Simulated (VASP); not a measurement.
Here is a VASP 6.6.1 calculation.

INCAR

```
PREC = Accurate
ENCUT = 500
EDIFF = 1E-6
ISMEAR = -1
SIGMA = 0.05
LREAL = F
LASPH = T
NELM = 120
ALGO = Normal
ISIF = 2
LWAVE = F
LCHARG = F
GGA = CA
NBANDS = 16
GGA_COMPAT = F
```

File KPOINTS:

```
regular mesh
0
Gamma
  14 14 14
```

POSCAR

```
IrPt
1.0
    1.3924250000      0.8039170000      4.4996970000
   -1.3924250000      0.8039170000      4.4996970000
    0.0000000000     -1.6078340000      4.4996970000
Ir Pt
1 1
Direct
    0.0000000000      0.0000000000      0.0000000000
    0.5000000000      0.5000000000      0.5000000000
```

Potentials or basis: VASP PAW LDA potentials, release 64 (Ir, Pt).

Command:

```console
$ cat potpaw_LDA.64/Ir/POTCAR potpaw_LDA.64/Pt/POTCAR > POTCAR
$ mpirun -np 1 vasp_std > vasp.out
```

Task: Predict the pressure.

Result: -15.9 GPa.

Task: Estimate the band gap on the k mesh.

Result: Zero (an odd number of electrons rules out a gap without spin polarisation).

Stress tensor (GPa, compression positive):
```
-15.75   0.00   0.00
  0.00 -15.75   0.00
  0.00   0.00 -16.13
```

Caveat: the cell stands under tension; spin-orbit coupling is left out, which moves the levels of the heavy elements.

The LDA single point behind this (2 atoms in its input) took 4 min (wall time) on one MPI rank of Intel Xeon (Emerald Rapids). The host was shared with other jobs.
